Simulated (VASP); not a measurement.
# Cd3SO2 (P-3m1) in VASP: single point with PBE

Aim: the single point of Cd3SO2 with PBE.

Everything below comes from runs of VASP 6.6.1. Logs are shortened: lines on timing, memory, paths and dates and some standing lists are left out, and cuts for length are marked.

### 1 The cell of the first run

Symmetry: P-3m1, No. 164, trigonal system. The conventional cell has a = 3.554 Å, b = 3.554 Å, c = 8.687 Å, α = 90.00°, β = 90.00°, γ = 120.00°. Cd (site symmetry -3m) has 6 O at 2.43 Å within 3.2 Å. Cd (site symmetry 3m) has 3 O at 2.44 Å and 3 S at 2.68 Å within 3.2 Å. S (site symmetry -3m) has 6 Cd at 2.68 Å and 6 S at 3.55 Å and 6 O at 3.66 Å within 3.7 Å. O (site symmetry 3m) has 6 Cd at 2.43 to 2.44 Å and 3 O at 3.33 Å within 3.4 Å.

The cell was generated, and may not be a known phase.

### 2 Single point, PBE

INCAR reads:

```
SYSTEM = Cd3SO2
  ALGO = Normal
  EDIFF = 1E-6
  ENCUT = 600
  GGA = PE
  GGA_COMPAT = .False.
  ISIF = 2
  ISMEAR = 0
  LASPH = .True.
  LCHARG = .False.
  LREAL = .False.
  LWAVE = .False.
  NBANDS = 36
  NELM = 120
  PREC = Accurate
  SIGMA = 0.15
```

KPOINTS reads:

```
k-points
0
Gamma
  4 4 2
  0 0 0
```

POSCAR reads:

```
Cd3SO2
1.0
    3.5537598340      0.0000000000      0.0000000000
   -1.7768799170      3.0776462952      0.0000000000
    0.0000000000      0.0000000000      8.6871460168
Cd S O
3 1 2
Direct
    0.0000000000      0.0000000000      0.5000000000
    0.3333333333      0.6666666667      0.1976178613
    0.6666666667      0.3333333333      0.8023821387
    0.0000000000      0.0000000000      0.0000000000
    0.3333333333      0.6666666667      0.6507107986
    0.6666666667      0.3333333333      0.3492892014
```

Potentials or basis: VASP PAW PBE potentials, release 64 (Cd, S, O).

On the command line:

```console
cat potpaw_PBE.64/Cd/POTCAR potpaw_PBE.64/S/POTCAR potpaw_PBE.64/O/POTCAR > POTCAR
mpirun -np 1 vasp_std > vasp.out
```

OUTCAR:

```text
SYSTEM = Cd3SO2
   EDIFF = 1E-6
   ENCUT = 600
   GGA = PE
   ISIF = 2
   ISMEAR = 0
   LASPH = .True.
   LREAL = .False.
   NELM = 120
   PREC = Accurate

 ion  position               nearest neighbor table
   1  0.000  0.000  0.500-   5 2.43   6 2.43   6 2.43   5 2.43   6 2.43   5 2.43   2 3.33   3 3.33
                             2 3.33   3 3.33   3 3.33   2 3.33
   2  0.333  0.667  0.198-   6 2.44   6 2.44   6 2.44   4 2.68   4 2.68   4 2.68   1 3.33   1 3.33
                             1 3.33
   3  0.667  0.333  0.802-   5 2.44   5 2.44   5 2.44   4 2.68   4 2.68   4 2.68   1 3.33   1 3.33
                             1 3.33
   4  0.000  0.000  0.000-   2 2.68   3 2.68   3 2.68   2 2.68   3 2.68   2 2.68
   5  0.333  0.667  0.651-   1 2.43   1 2.43   1 2.43   3 2.44   3 2.44   3 2.44
   6  0.667  0.333  0.349-   1 2.43   1 2.43   1 2.43   2 2.44   2 2.44   2 2.44

  LATTYP: Found a hexagonal cell.
 ALAT       =     3.5537598340
 C/A-ratio  =     2.4444944010

  Lattice vectors:

 A1 = (   3.5537598340,   0.0000000000,   0.0000000000)
 A2 = (  -1.7768799170,   3.0776462952,   0.0000000000)
 A3 = (   0.0000000000,   0.0000000000,   8.6871460168)

Analysis of symmetry for initial positions (statically):
=====================================================================
 Subroutine PRICEL returns:
 Original cell was already a primitive cell.

 Routine SETGRP: Setting up the symmetry group for a
 hexagonal supercell.

 Subroutine GETGRP returns: Found 12 space group operations
 (whereof 12 operations were pure point group operations)
 out of a pool of 24 trial point group operations.

The static configuration has the point symmetry D_3d.

Analysis of symmetry for dynamics (positions and initial velocities):
=====================================================================
 Subroutine PRICEL returns:
 Original cell was already a primitive cell.

 Routine SETGRP: Setting up the symmetry group for a
 hexagonal supercell.

 Subroutine GETGRP returns: Found 12 space group operations
 (whereof 12 operations were pure point group operations)
 out of a pool of 24 trial point group operations.

The dynamic configuration has the point symmetry D_3d.

 Subroutine INISYM returns: Found 12 space group operations
 (whereof 12 operations are pure point group operations),
 and found     1 'primitive' translations

----------------------------------------------------------------------------------------

                                     Primitive cell

  volume of cell :      95.0132

  direct lattice vectors                    reciprocal lattice vectors
     3.553759834  0.000000000  0.000000000     0.281392116  0.162461814  0.000000000
    -1.776879917  3.077646295  0.000000000     0.000000000  0.324923628  0.000000000
     0.000000000  0.000000000  8.687146017     0.000000000  0.000000000  0.115112604

  length of vectors
     3.553759834  3.553759834  8.687146017     0.324923628  0.324923628  0.115112604

  position of ions in fractional coordinates (direct lattice)
     0.000000000  0.000000000  0.500000000
     0.333333333  0.666666667  0.197617861
     0.666666667  0.333333333  0.802382139
     0.000000000  0.000000000  0.000000000
     0.333333333  0.666666667  0.650710799
     0.666666667  0.333333333  0.349289201

  ion indices of the primitive-cell ions
   primitive index   ion index
                 1           1
                 2           2
                 3           3
                 4           4
                 5           5
                 6           6

----------------------------------------------------------------------------------------

 KPOINTS: k-points

Automatic generation of k-mesh.
 Grid dimensions read from file:
 generate k-points for:    4    4    2

 Generating k-lattice:

  Cartesian coordinates                     Fractional coordinates (reciprocal lattice)
     0.070348029  0.040615454  0.000000000     0.250000000 -0.000000000  0.000000000
     0.000000000  0.081230907  0.000000000     0.000000000  0.250000000  0.000000000
     0.000000000  0.000000000  0.057556302     0.000000000  0.000000000  0.500000000

  Length of vectors
     0.081230907  0.081230907  0.057556302

  Shift w.r.t. Gamma in fractional coordinates (k-lattice)
     0.000000000  0.000000000  0.000000000

 Subroutine IBZKPT returns following result:
 ===========================================

 Found      8 irreducible k-points:

 Following reciprocal coordinates:
            Coordinates               Weight
  0.000000  0.000000  0.000000      1.000000
  0.250000 -0.000000  0.000000      6.000000
  0.500000 -0.000000  0.000000      3.000000
  0.250000  0.250000  0.000000      6.000000
  0.000000  0.000000  0.500000      1.000000
  0.250000 -0.000000  0.500000      6.000000
  0.500000 -0.000000  0.500000      3.000000
  0.250000  0.250000  0.500000      6.000000
   k-points           NKPTS =      8   k-points in BZ     NKDIM =      8   number of bands    NBANDS=     36
   number of dos      NEDOS =    301   number of ions     NIONS =      6
   total plane-waves  NPLWV =  54880
   dimension x,y,z NGX =    28 NGY =   28 NGZ =   70
   dimension x,y,z NGXF=    56 NGYF=   56 NGZF=  140
   ions per type =               3   1   2
   NGX,Y,Z   is equivalent  to a cutoff of  13.10, 13.10, 13.40 a.u.
   NGXF,Y,Z  is equivalent  to a cutoff of  26.20, 26.20, 26.79 a.u.
 SYSTEM =  Cd3SO2
   PREC   = accura    normal or accurate (medium, high low for compatibility)
   ISTART =      0    job   : 0-new  1-cont  2-samecut
   ICHARG =      2    charge: 1-file 2-atom 10-const
   ISPIN  =      1    spin polarized calculation?
   LNONCOLLINEAR =      F non collinear calculations
   LSORBIT =      F    spin-orbit coupling
   LASPH  =      T    aspherical Exc in radial PAW
   ENCUT  =  600.0 eV  44.10 Ry    6.64 a.u.   7.10  7.10 17.35*2*pi/ulx,y,z
   NELM   =    120;   NELMIN=  2; NELMDL= -5     # of ELM steps
   EDIFF  = 0.1E-05   stopping-criterion for ELM
   LREAL  =      F    real-space projection
   EDIFFG = 0.1E-04   stopping-criterion for IOM
   NSW    =      0    number of steps for IOM
   IBRION =     -1    ionic relax: 0-MD 1-quasi-New 2-CG
   NFREE  =      0    steps in history (QN), initial steepest desc. (CG)
   ISIF   =      2    stress and relaxation
   ISYM   =      2    0-nonsym 1-usesym 2-fastsym
   POTIM  = 0.5000    time-step for ionic-motion
   TEBEG  =    0.0;   TEEND  =   0.0 temperature during run
   PSTRESS=    0.0 pullay stress
   NELECT =      54.0000    total number of electrons
   NUPDOWN=      -1.0000    fix difference up-down
   EMIN   =  10.00;   EMAX   =-10.00  energy-range for DOS
   EFERMI =   0.00;   METHOD = LEGACY
   ISMEAR =     0;   SIGMA  =   0.15  broadening in eV -4-tet -1-fermi 0-gaus
   EFERMI_NEDOS =   21; number of points for ismear=-14 and -15
   IALGO  =     38    algorithm
   IMIX   =      4    mixing-type and parameters
     AMIX     =   0.40;   BMIX     =  1.00
     AMIX_MAG =   1.60;   BMIX_MAG =  1.00
  volume/ion in A,a.u.               =      15.84       106.86
  Fermi-wavevector in a.u.,A,eV,Ry     =   1.356058  2.562577 25.019645  1.838892
  Thomas-Fermi vector in A             =   2.483093
   LORBIT       =      0    0 simple, 1 ext, 2 COOP (PROOUT), +10 PAW based schemes
   GGA     = PE    functional components
   LHFCALC =     F    Hartree Fock is set to
   AEXX    =    0.0000 exact exchange contribution
   IVDW    =     0    specifies the selected vdW correction
   LEPSILON=     F    determine dielectric tensor
   LRPA    =     F    only Hartree local field effects (RPA)
 non-spin polarized calculation
 Gauss-broadening in eV      SIGMA  =   0.15
  energy-cutoff  :      600.00
  volume of cell :       95.01
 maximum number of plane-waves:      3185
   NGX = 15   NGY = 15   NGZ = 35

 number of electron      53.9999996 magnetization

 Free energy of the ion-electron system (eV)
  ---------------------------------------------------
  ext. energy  EPLUGINS =         0.00000000
  ---------------------------------------------------
  free energy    TOTEN  =       -20.85225245 eV

  energy without entropy =      -20.84382082  energy(sigma->0) =      -20.84803664

 E-fermi :   3.0213     XC(G=0): -11.0266

 val. band max:        2.9595051105   @ k =   0.0000   0.0000   0.5000
 cond. band min:       3.3347864487   @ k =   0.0000   0.0000   0.5000
 fundamental gap:      0.3752813382
 Fermi energy:         3.0212745422

 k-point     1 :       0.0000    0.0000    0.0000
  band No.  band energies     occupation
      1     -14.6834      2.00000
      2     -14.3174      2.00000
      3     -10.0973      2.00000
      4      -5.3170      2.00000
      5      -5.2467      2.00000
      6      -5.2467      2.00000
[... 28 lines left out ...]
     35      12.7732      0.00000
     36      12.7732      0.00000

 k-point     2 :       0.2500   -0.0000    0.0000
  band No.  band energies     occupation
      1     -14.5000      2.00000
      2     -14.2867      2.00000
      3      -9.7288      2.00000
      4      -5.2946      2.00000
      5      -5.2019      2.00000
      6      -5.1659      2.00000
[... 28 lines left out ...]
     35      11.5419      0.00000
     36      11.7125      0.00000

 k-point     3 :       0.5000   -0.0000    0.0000
  band No.  band energies     occupation
      1     -14.2985      2.00000
      2     -14.2709      2.00000
      3      -9.2742      2.00000
      4      -5.3070      2.00000
      5      -5.2710      2.00000
      6      -5.2501      2.00000
[... 28 lines left out ...]
     35      10.8020      0.00000
     36      10.8289      0.00000

 k-point     4 :       0.2500    0.2500    0.0000
  band No.  band energies     occupation
      1     -14.3100      2.00000
      2     -14.2611      2.00000
      3      -9.2868      2.00000
      4      -5.2715      2.00000
      5      -5.2698      2.00000
      6      -5.1788      2.00000
[... 28 lines left out ...]
     35      10.7346      0.00000
     36      11.5931      0.00000

 k-point     5 :       0.0000    0.0000    0.5000
  band No.  band energies     occupation
      1     -14.6769      2.00000
      2     -14.3255      2.00000
      3     -10.0909      2.00000
      4      -5.4358      2.00000
      5      -5.3156      2.00000
      6      -5.3156      2.00000
[... 28 lines left out ...]
     35      13.0570      0.00000
     36      13.6331      0.00000

 k-point     6 :       0.2500   -0.0000    0.5000
  band No.  band energies     occupation
      1     -14.4975      2.00000
      2     -14.2894      2.00000
      3      -9.7291      2.00000
      4      -5.2655      2.00000
      5      -5.1824      2.00000
      6      -5.1738      2.00000
[... 28 lines left out ...]
     35      11.5730      0.00000
     36      11.6922      0.00000

 k-point     7 :       0.5000   -0.0000    0.5000
  band No.  band energies     occupation
      1     -14.2987      2.00000
      2     -14.2707      2.00000
      3      -9.2733      2.00000
      4      -5.4452      2.00000
      5      -5.3264      2.00000
      6      -5.3042      2.00000
[... 28 lines left out ...]
     35      10.8100      0.00000
     36      12.1550      0.00000

 k-point     8 :       0.2500    0.2500    0.5000
  band No.  band energies     occupation
      1     -14.3097      2.00000
      2     -14.2614      2.00000
      3      -9.2866      2.00000
      4      -5.2587      2.00000
      5      -5.1829      2.00000
      6      -5.1505      2.00000
[... 28 lines left out ...]
     35      10.8967      0.00000
     36      11.1713      0.00000

------------------------ aborting loop because EDIFF is reached ----------------------------------------

  FORCE on cell =-STRESS in cart. coord.  units (eV):
  Direction    XX          YY          ZZ          XY          YZ          ZX
  --------------------------------------------------------------------------------------
  -------------------------------------------------------------------------------------
  Total        0.2182773      0.2182773      0.1025971      0.0000000     -0.0000000      0.0000000
  in kB        3.6807413      3.6807413      1.7300621      0.0000000     -0.0000000      0.0000000
  external PRESSURE =       3.0305149 kB  Pullay stress =       0.0000000 kB

 VOLUME and BASIS-vectors are now :
 -----------------------------------------------------------------------------
  energy-cutoff  :      600.00
  volume of cell :       95.01
      direct lattice vectors                 reciprocal lattice vectors
     3.553759834  0.000000000  0.000000000     0.281392116  0.162461814  0.000000000
    -1.776879917  3.077646295  0.000000000     0.000000000  0.324923628  0.000000000
     0.000000000  0.000000000  8.687146017     0.000000000  0.000000000  0.115112604

 POSITION                                       TOTAL-FORCE (eV/Angst)
 -----------------------------------------------------------------------------------
      0.00000      0.00000      4.34357         0.000000      0.000000      0.000000
     -0.00000      2.05176      1.71674         0.000000      0.000000     -0.032636
      1.77688      1.02588      6.97041        -0.000000      0.000000      0.032636
      0.00000      0.00000      0.00000         0.000000      0.000000      0.000000
     -0.00000      2.05176      5.65282         0.000000     -0.000000      0.002853
      1.77688      1.02588      3.03433         0.000000      0.000000     -0.002853
 -----------------------------------------------------------------------------------
    total drift:                                0.000000      0.000000      0.000000

  FREE ENERGIE OF THE ION-ELECTRON SYSTEM (eV)
  ---------------------------------------------------
  free  energy   TOTEN  =       -20.8522524549 eV

  energy  without entropy=      -20.8438208216  energy(sigma->0) =      -20.84803664
```

It took 47 s on 1 thread of Intel Xeon (Emerald Rapids), shared host; peak memory 0.23 GiB.

What came out:

```yaml
Free_energy: -20.8523 eV
Pressure: 0.3 GPa
Largest_force: 0.033 eV/Å
Band_gap_on_the_k_mesh: zero (bands 27 and 28 overlap by 0.02 eV)
```

Forces in eV/Å, atoms in the order of the input:
```
Cd   0.000  0.000  0.000
Cd   0.000  0.000 -0.033
Cd   0.000  0.000  0.033
S    0.000  0.000  0.000
O    0.000  0.000  0.003
O    0.000  0.000 -0.003
```

Stress tensor (GPa, compression positive):
```
0.37 0.00 0.00
0.00 0.37 0.00
0.00 0.00 0.17
```

Levels at points of the mesh, in eV from the Fermi level:
| k point | band 23 | band 24 | band 25 | band 26 | band 27 | band 28 | band 29 | band 30 | band 31 | band 32 |
| --- | --- | --- | --- | --- | --- | --- | --- | --- | --- | --- |
| (0.00, 0.00, 0.00) | -1.88 | -1.54 | -1.54 | -1.37 | -0.08 | -0.08 | 2.09 | 3.76 | 6.24 | 7.64 |
| (0.50, 0.00, 0.00) | -2.86 | -2.07 | -1.77 | -1.76 | -0.80 | 1.06 | 3.69 | 3.81 | 4.85 | 5.97 |
| (0.00, 0.00, 0.50) | -2.06 | -1.59 | -1.59 | -0.06 | -0.06 | 0.31 | 0.80 | 4.16 | 6.43 | 7.92 |
| (0.50, 0.00, 0.50) | -3.02 | -2.80 | -2.12 | -0.94 | -0.62 | 1.45 | 3.03 | 3.25 | 5.37 | 5.95 |

Caveat: the k points lie up to 0.51 Å⁻¹ apart; semilocal functionals underestimate gaps, and a narrow one can read as zero.

The gap in the log of VASP goes by the Fermi energy; the results here count the filled bands.